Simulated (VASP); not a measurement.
# Mn (Fd-3m) in VASP: notebook

The runs below take Mn through single point, with r2SCAN.

All numbers are computed with VASP 6.6.1; they aren't measurements. Logs are shortened: lines on timing, memory, paths and dates and some standing lists are left out, and cuts for length are marked.

### Step 1. The cell of the first run

The structure is cubic, space group Fd-3m (No. 227). Conventional cell: a = 4.761 Å, b = 4.761 Å, c = 4.761 Å, α = 90.00°, β = 90.00°, γ = 90.00°. Within 2.7 Å of Mn (site symmetry -43m) lie 4 Mn at 2.06 Å.

### Step 2. Single point, r2SCAN, collinear spin, antiferromagnetic start (volume scaled by 0.92)

File POSCAR:

```
Mn
1.0
    0.0000000000      2.3803042313      2.3803042313
    2.3803042313      0.0000000000      2.3803042313
    2.3803042313      2.3803042313      0.0000000000
Mn
2
Direct
    0.1250000000      0.1250000000      0.1250000000
    0.8750000000      0.8750000000      0.8750000000
```

File INCAR.step1:

```
  PREC = Accurate
  ENCUT = 520
  ISMEAR = -1
  SIGMA = 0.05
  LREAL = F
  LASPH = T
  NELM = 150
  ISPIN = 2
  MAGMOM = -2.264 2.264
  LMAXMIX = 4
  NBANDS = 24
  GGA = PE
  ALGO = Normal
  EDIFF = 1E-4
  LWAVE = T
  LCHARG = F
```

File INCAR.step2:

```
  PREC = Accurate
  ENCUT = 520
  EDIFF = 1E-6
  ISMEAR = -1
  SIGMA = 0.05
  LREAL = F
  LASPH = T
  NELM = 150
  ALGO = Normal
  ISIF = 2
  LWAVE = F
  LCHARG = F
  ISPIN = 2
  MAGMOM = -2.264 2.264
  LORBIT = 11
  LMAXMIX = 4
  METAGGA = R2SCAN
  LMIXTAU = T
  NBANDS = 24
  ISTART = 1
```

File KPOINTS:

```
regular mesh
0
Gamma
  13 13 13
```

Potentials or basis: VASP PAW PBE potentials, release 64 (Mn_pv).

On the command line:

```sh
$ cat potpaw_PBE.64/Mn_pv/POTCAR > POTCAR
$ cp INCAR.step1 INCAR
$ mpirun -np 1 vasp_std > vasp.out
$ cp INCAR.step2 INCAR
$ mpirun -np 1 vasp_std > vasp.out
```

OUTCAR:

```text
PREC = Accurate
   ENCUT = 520
   EDIFF = 1E-6
   ISMEAR = -1
   LREAL = F
   LASPH = T
   NELM = 150
   ISIF = 2
   ISPIN = 2
   LORBIT = 11
   METAGGA = R2SCAN
   ISTART = 1

 ion  position               nearest neighbor table
   1  0.125  0.125  0.125-   2 2.06   2 2.06   2 2.06   2 2.06
   2  0.875  0.875  0.875-   1 2.06   1 2.06   1 2.06   1 2.06

  LATTYP: Found a face centered cubic cell.
 ALAT       =     4.7606084626

  Lattice vectors:

 A1 = (   0.0000000000,   2.3803042313,   2.3803042313)
 A2 = (   2.3803042313,   0.0000000000,   2.3803042313)
 A3 = (   2.3803042313,   2.3803042313,   0.0000000000)

Analysis of symmetry for initial positions (statically):
=====================================================================
 Subroutine PRICEL returns:
 Original cell was already a primitive cell.

 Routine SETGRP: Setting up the symmetry group for a
 face centered cubic supercell.

 Subroutine GETGRP returns: Found 48 space group operations
 (whereof 12 operations were pure point group operations)
 out of a pool of 48 trial point group operations.

The static configuration has the point symmetry D_3d.
 The point group associated with its full space group is O_h .

Analysis of symmetry for dynamics (positions and initial velocities):
=====================================================================
 Subroutine PRICEL returns:
 Original cell was already a primitive cell.

 Routine SETGRP: Setting up the symmetry group for a
 face centered cubic supercell.

 Subroutine GETGRP returns: Found 48 space group operations
 (whereof 12 operations were pure point group operations)
 out of a pool of 48 trial point group operations.

The dynamic configuration has the point symmetry D_3d.
 The point group associated with its full space group is O_h .

Analysis of structural, dynamic, and magnetic symmetry:
=====================================================================
 Subroutine PRICEL returns:
 Original cell was already a primitive cell.

 Routine SETGRP: Setting up the symmetry group for a
 face centered cubic supercell.

 Subroutine GETGRP returns: Found 48 space group operations
 (whereof 12 operations were pure point group operations)
 out of a pool of 48 trial point group operations.

The overall configuration has the point symmetry D_3d.
 The point group associated with its full space group is O_h .

 Subroutine INISYM returns: Found 48 space group operations
 (whereof 12 operations are pure point group operations),
 and found     1 'primitive' translations

----------------------------------------------------------------------------------------

                                     Primitive cell

  volume of cell :      26.9729

  direct lattice vectors                    reciprocal lattice vectors
     0.000000000  2.380304231  2.380304231    -0.210057182  0.210057182  0.210057182
     2.380304231  0.000000000  2.380304231     0.210057182 -0.210057182  0.210057182
     2.380304231  2.380304231  0.000000000     0.210057182  0.210057182 -0.210057182

  length of vectors
     3.366258526  3.366258526  3.366258526     0.363829712  0.363829712  0.363829712

  position of ions in fractional coordinates (direct lattice)
     0.125000000  0.125000000  0.125000000
     0.875000000  0.875000000  0.875000000

  ion indices of the primitive-cell ions
   primitive index   ion index
                 1           1
                 2           2

----------------------------------------------------------------------------------------

 KPOINTS: regular mesh

Automatic generation of k-mesh.
 Grid dimensions read from file:
 generate k-points for:   13   13   13

 Generating k-lattice:

  Cartesian coordinates                     Fractional coordinates (reciprocal lattice)
    -0.016158245  0.016158245  0.016158245     0.076923077  0.000000000  0.000000000
     0.016158245 -0.016158245  0.016158245     0.000000000  0.076923077  0.000000000
     0.016158245  0.016158245 -0.016158245     0.000000000  0.000000000  0.076923077

  Length of vectors
[... 45 lines left out ...]
   AEXX    =    0.0000 exact exchange contribution
   IVDW    =     0    specifies the selected vdW correction
   LEPSILON=     F    determine dielectric tensor
   LRPA    =     F    only Hartree local field effects (RPA)
 spin polarized calculation
  energy-cutoff  :      520.00
  volume of cell :       26.97
 maximum number of plane-waves:       742
 NGX is ok and might be reduce to    28
   NGX = 13   NGY = 13   NGZ = 13

 number of electron      25.9999999 magnetization      -0.0000000

 number of electron      25.9999999 magnetization       0.0000000

 Free energy of the ion-electron system (eV)
  ---------------------------------------------------
  ext. energy  EPLUGINS =         0.00000000
  ---------------------------------------------------
  free energy    TOTEN  =       -26.03631767 eV

  energy without entropy =      -26.03343830  energy(sigma->0) =      -26.03487798

 E-fermi :   8.0944     XC(G=0): -13.3641

 val. band max:        8.0646849461   @ k =   0.0769   0.0769   0.0000
 cond. band min:       8.1407527782   @ k =   0.0769   0.0000   0.0000
 fundamental gap:      0.0760678320
 Fermi energy:         8.0944074062

 spin component 1

 k-point     1 :       0.0000    0.0000    0.0000
  band No.  band energies     occupation
      1     -43.3857      1.00000
      2     -43.3857      1.00000
      3     -43.3856      1.00000
      4     -40.3693      1.00000
      5     -40.3692      1.00000
      6     -40.3692      1.00000
[... 16 lines left out ...]
     23      24.2830      0.00000
     24      24.4475      0.00000
[... 598 lines left out ...]
      2     -43.4439      1.00000
      3     -43.3518      1.00000
      4     -40.4213      1.00000
      5     -40.3087      1.00000
      6     -40.2982      1.00000
[... 16 lines left out ...]
     23      26.4567      0.00000
     24      27.8640      0.00000

 [... further k-points ...]

 spin component 2

 k-point     1 :       0.0000    0.0000    0.0000
  band No.  band energies     occupation
      1     -43.3857      1.00000
      2     -43.3857      1.00000
      3     -43.3856      1.00000
      4     -40.3693      1.00000
      5     -40.3692      1.00000
      6     -40.3692      1.00000
[... 16 lines left out ...]
     23      24.2830      0.00000
     24      24.4475      0.00000
[... 598 lines left out ...]
      2     -43.4439      1.00000
      3     -43.3518      1.00000
      4     -40.4213      1.00000
      5     -40.3087      1.00000
      6     -40.2982      1.00000
[... 16 lines left out ...]
     23      26.4568      0.00000
     24      27.8640      0.00000

 [... further k-points ...]
[... 5 lines left out ...]
  --------------------------------------------------------------------------------------
  -------------------------------------------------------------------------------------
  Total        6.0190408      6.0190408      6.0190408     -0.0000000      0.0000000      0.0000000
  in kB      357.5283343    357.5283343    357.5283343     -0.0000000      0.0000000      0.0000000
  external PRESSURE =     357.5283343 kB  Pullay stress =       0.0000000 kB

 VOLUME and BASIS-vectors are now :
 -----------------------------------------------------------------------------
  energy-cutoff  :      520.00
  volume of cell :       26.97
      direct lattice vectors                 reciprocal lattice vectors
     0.000000000  2.380304231  2.380304231    -0.210057182  0.210057182  0.210057182
     2.380304231  0.000000000  2.380304231     0.210057182 -0.210057182  0.210057182
     2.380304231  2.380304231  0.000000000     0.210057182  0.210057182 -0.210057182

 POSITION                                       TOTAL-FORCE (eV/Angst)
 -----------------------------------------------------------------------------------
      0.59508      0.59508      0.59508        -0.000000     -0.000000     -0.000000
      4.16553      4.16553      4.16553         0.000000      0.000000      0.000000
 -----------------------------------------------------------------------------------
    total drift:                                0.000000     -0.000000     -0.000000

  FREE ENERGIE OF THE ION-ELECTRON SYSTEM (eV)
  ---------------------------------------------------
  free  energy   TOTEN  =       -26.0363176657 eV

  energy  without entropy=      -26.0334382988  energy(sigma->0) =      -26.03487798

 total charge

# of ion       s       p       d       tot
------------------------------------------
    1        0.564   6.335   5.381  12.280
    2        0.564   6.335   5.381  12.280
--------------------------------------------------
tot          1.128  12.671  10.761  24.560

 magnetization (x)

# of ion       s       p       d       tot
------------------------------------------
    1       -0.058   0.019  -2.036  -2.075
    2        0.058  -0.019   2.036   2.075
--------------------------------------------------
tot          0.000   0.000   0.000   0.000
```

Run time: 4.8 min. Hardware: 1 thread of Intel Xeon 6975P-C (Granite Rapids), shared host; peak memory 0.23 GiB.

Results:

| Item | Value |
| --- | --- |
| Free energy | -26.0363 eV |
| Pressure | 35.8 GPa |
| Band gap on the k mesh | zero (filled and empty bands overlap) |
| Net moment | 0.00 μB per cell |
| Site moments | Mn -2.08, +2.08 μB |
| Valence electrons inside the program's atomic spheres | Mn 12.28 |

Levels at points of the mesh, in eV from the Fermi level:
Spin up:
```csv
k point,band 10,band 11,band 12,band 13,band 14,band 15,band 16,band 17
"(0.00, 0.00, 0.00)",-3.18,-3.18,-3.18,0.15,0.15,0.15,2.55,2.55
```
Spin down:
| k point | band 10 | band 11 | band 12 | band 13 | band 14 | band 15 | band 16 | band 17 |
| --- | --- | --- | --- | --- | --- | --- | --- | --- |
| (0.00, 0.00, 0.00) | -3.18 | -3.18 | -3.18 | 0.15 | 0.15 | 0.15 | 2.55 | 2.55 |

Caveat: the cell differs from its parent crystal (volume scaled by 0.92); the PAW data sets were made with another functional, which shifts forces and pressure a little.

### Step 3. Single point, r2SCAN, collinear spin, antiferromagnetic start (volume scaled by 0.96)

File POSCAR:

```
Mn
1.0
    0.0000000000      2.4143131722      2.4143131722
    2.4143131722      0.0000000000      2.4143131722
    2.4143131722      2.4143131722      0.0000000000
Mn
2
Direct
    0.1250000000      0.1250000000      0.1250000000
    0.8750000000      0.8750000000      0.8750000000
```

File INCAR.step1:

```
ALGO     = Normal         # electronic algorithm
EDIFF    = 1E-4           # SCF threshold, eV
ENCUT    = 520            # plane-wave cutoff, eV
GGA      = PE             # functional
ISMEAR   = -1             # smearing method
ISPIN    = 2              # spin polarisation
LASPH    = True           # aspherical terms in the spheres
LCHARG   = False          # write CHGCAR
LMAXMIX  = 4              # l up to which the mixer works
LREAL    = False          # projectors in reciprocal space
LWAVE    = True           # write WAVECAR
MAGMOM   = -2.264 2.264   # initial moments
NBANDS   = 24             # bands
NELM     = 150            # most SCF steps
PREC     = Accurate       # precision mode
SIGMA    = 0.05           # smearing width, eV
```

File INCAR.step2:

```
ALGO     = Normal         # electronic algorithm
EDIFF    = 1E-7           # SCF threshold, eV
ENCUT    = 520            # plane-wave cutoff, eV
ISIF     = 2              # what is computed and relaxed
ISMEAR   = -1             # smearing method
ISPIN    = 2              # spin polarisation
ISTART   = 1            
LASPH    = True           # aspherical terms in the spheres
LCHARG   = False          # write CHGCAR
LMAXMIX  = 4              # l up to which the mixer works
LMIXTAU  = True         
LORBIT   = 11             # projections on sites
LREAL    = False          # projectors in reciprocal space
LWAVE    = False          # write WAVECAR
MAGMOM   = -2.264 2.264   # initial moments
METAGGA  = R2SCAN         # meta-GGA
NBANDS   = 24             # bands
NELM     = 150            # most SCF steps
PREC     = Accurate       # precision mode
SIGMA    = 0.05           # smearing width, eV
```

File KPOINTS:

```
k-points
0
Gamma
  13 13 13
```

Potentials or basis: VASP PAW PBE potentials, release 64 (Mn_pv).

On the command line:

```sh
$ cat potpaw_PBE.64/Mn_pv/POTCAR > POTCAR
$ cp INCAR.step1 INCAR
$ mpirun -np 1 vasp_std > vasp.out
$ cp INCAR.step2 INCAR
$ mpirun -np 1 vasp_std > vasp.out
```

Run time: 5.2 min. Hardware: 1 thread of Intel Xeon 6975P-C (Granite Rapids), shared host; peak memory 0.23 GiB.

It converged, with:

```yaml
Free_energy: -26.2722 eV
Pressure: 28.9 GPa
Band_gap_on_the_k_mesh: zero (filled and empty bands touch)
Net_moment: 0.00 μB per cell
Site_moments: Mn -2.30, +2.30 μB
Valence_electrons_inside_the_program's_atomic_spheres: Mn 12.19
```

Levels at points of the mesh, in eV from the Fermi level:
Spin up:
| k point | band 9 | band 10 | band 11 | band 12 | band 13 | band 14 | band 15 | band 16 | band 17 | band 18 |
| --- | --- | --- | --- | --- | --- | --- | --- | --- | --- | --- |
| (0.00, 0.00, 0.00) | -3.58 | -3.27 | -3.27 | -3.27 | 0.13 | 0.13 | 0.13 | 2.41 | 2.41 | 14.97 |
Spin down:
```csv
k point,band 10,band 11,band 12,band 13,band 14,band 15,band 16,band 17
"(0.00, 0.00, 0.00)",-3.27,-3.27,-3.27,0.13,0.13,0.13,2.41,2.41
```

Caveat: the cell differs from its parent crystal (volume scaled by 0.96); the PAW data sets were made with another functional, which shifts forces and pressure a little.

### Step 4. Single point, r2SCAN

This run uses another cell than the first one, of 14.66 Å³/atom, 1.087 times its volume.

File POSCAR:

```
Mn
1.0
    0.0000000000      2.4475242822      2.4475242822
    2.4475242822      0.0000000000      2.4475242822
    2.4475242822      2.4475242822      0.0000000000
Mn
2
Direct
    0.1250000000      0.1250000000      0.1250000000
    0.8750000000      0.8750000000      0.8750000000
```

File INCAR.step1:

```
ALGO     = Normal         # electronic algorithm
EDIFF    = 1E-4           # SCF threshold, eV
ENCUT    = 520            # plane-wave cutoff, eV
GGA      = PE             # functional
ISMEAR   = -1             # smearing method
LASPH    = True           # aspherical terms in the spheres
LCHARG   = False          # write CHGCAR
LREAL    = False          # projectors in reciprocal space
LWAVE    = True           # write WAVECAR
NBANDS   = 20             # bands
NELM     = 80             # most SCF steps
PREC     = Accurate       # precision mode
SIGMA    = 0.1            # smearing width, eV
```

File INCAR.step2:

```
ALGO     = Normal         # electronic algorithm
EDIFF    = 1E-6           # SCF threshold, eV
ENCUT    = 520            # plane-wave cutoff, eV
ISIF     = 2              # what is computed and relaxed
ISMEAR   = -1             # smearing method
ISTART   = 1            
LASPH    = True           # aspherical terms in the spheres
LCHARG   = False          # write CHGCAR
LMIXTAU  = True         
LREAL    = False          # projectors in reciprocal space
LWAVE    = False          # write WAVECAR
METAGGA  = R2SCAN         # meta-GGA
NBANDS   = 20             # bands
NELM     = 80             # most SCF steps
PREC     = Accurate       # precision mode
SIGMA    = 0.1            # smearing width, eV
```

File KPOINTS:

```
k-points
0
Gamma
  6 6 6
```

On the command line:

```sh
$ cat potpaw_PBE.64/Mn_pv/POTCAR > POTCAR
$ cp INCAR.step1 INCAR
$ mpirun -np 1 vasp_std > vasp.out
$ cp INCAR.step2 INCAR
$ mpirun -np 1 vasp_std > vasp.out
```

Wall time 38 s (1 thread of Intel Xeon 6975P-C, shared host); peak memory 0.16 GiB.

Results (log left out):

```
Free energy            : -25.7983 eV
Pressure               : 1.0 GPa
Band gap on the k mesh : zero (band 13 reaches 6.82 eV, above the bottom of band 14 at 6.20 eV)
```

Levels at points of the mesh, in eV from the Fermi level:
```csv
k point,band 9,band 10,band 11,band 12,band 13,band 14,band 15,band 16,band 17,band 18
"(0.00, 0.00, 0.00)",-2.23,-1.96,-1.96,-1.96,0.47,0.47,0.47,2.54,2.54,15.39
"(0.50, 0.00, 0.00)",-2.10,-2.10,-1.97,-1.97,-0.61,1.22,1.22,2.13,2.13,3.69
"(0.50, 0.50, 0.00)",-1.89,-1.88,-0.71,-0.71,0.14,0.14,2.34,2.34,3.89,3.89
```

Caveat: the k points lie up to 0.37 Å⁻¹ apart; the PAW data sets were made with another functional, which shifts forces and pressure a little; the run has no spin polarisation.

### Step 5. Single point, r2SCAN (volume scaled by 0.88)

File POSCAR:

```
Mn
1.0
    0.0000000000      2.3454232894      2.3454232894
    2.3454232894      0.0000000000      2.3454232894
    2.3454232894      2.3454232894      0.0000000000
Mn
2
Direct
    0.1250000000      0.1250000000      0.1250000000
    0.8750000000      0.8750000000      0.8750000000
```

File INCAR.step1:

```
SYSTEM = Mn
ALGO = Normal
EDIFF = 1E-4
ENCUT = 520
GGA = PE
ISMEAR = -1
LASPH = .True.
LCHARG = .False.
LREAL = .False.
LWAVE = .True.
NBANDS = 20
NELM = 80
PREC = Accurate
SIGMA = 0.1
```

File INCAR.step2:

```
SYSTEM = Mn
ALGO = Normal
EDIFF = 1E-7
ENCUT = 520
ISIF = 2
ISMEAR = -1
ISTART = 1
LASPH = .True.
LCHARG = .True.
LELF = .True.
LMIXTAU = .True.
LREAL = .False.
LVHAR = .True.
LWAVE = .False.
METAGGA = R2SCAN
NBANDS = 20
NELM = 80
PREC = Accurate
SIGMA = 0.1
```

File KPOINTS:

```
k-points
0
Gamma
  13 13 13
  0 0 0
```

On the command line:

```sh
$ cat potpaw_PBE.64/Mn_pv/POTCAR > POTCAR
$ cp INCAR.step1 INCAR
$ mpirun -np 1 vasp_std > vasp.out
$ cp INCAR.step2 INCAR
$ mpirun -np 1 vasp_std > vasp.out
```

It took 10 min on 1 thread of AMD EPYC 7R13, shared host; peak memory 0.15 GiB.

The run converged. Its results:

* Free energy: -25.5123 eV
* Pressure: 29.1 GPa
* Band gap on the k mesh: zero (band 13 reaches 8.38 eV, above the bottom of band 14 at 7.71 eV)

Levels at points of the mesh, in eV from the Fermi level:
| k point | band 10 | band 11 | band 12 | band 13 | band 14 | band 15 | band 16 | band 17 |
| --- | --- | --- | --- | --- | --- | --- | --- | --- |
| (0.00, 0.00, 0.00) | -2.23 | -2.23 | -2.23 | 0.53 | 0.53 | 0.53 | 2.98 | 2.98 |

Caveat: the cell differs from its parent crystal (volume scaled by 0.88); the PAW data sets were made with another functional, which shifts forces and pressure a little; the run has no spin polarisation. Spin polarisation is off, so any magnetic state and its effect on volume and gap are missing.

### Step 6. Overview

```tsv
spin	cell	k mesh	smearing	gap on the mesh (eV)	pressure (GPa)	moment (μB)
collinear, antiferromagnetic start	a = 3.366 Å, angles 60.0°, 2 atoms	13 × 13 × 13	fermi-dirac 0.05 eV	none	35.8	0.00
collinear, antiferromagnetic start	a = 3.414 Å, angles 60.0°, 2 atoms	13 × 13 × 13	fermi-dirac 0.05 eV	none	28.9	0.00
off	a = 3.461 Å, angles 60.0°, 2 atoms	6 × 6 × 6	fermi-dirac 0.1 eV	none	1.0	-
off	a = 3.317 Å, angles 60.0°, 2 atoms	13 × 13 × 13	fermi-dirac 0.1 eV	none	29.1	-
```

Alike in all rows: task single point; level r2SCAN; potentials or basis VASP PAW PBE potentials, release 64 (Mn_pv); cutoff (eV) 520.

Caveats: some runs use coarse meshes; the PAW data sets were made with another functional, which shifts forces and pressure a little.

Absolute energies hang on the potentials; compare differences alone.
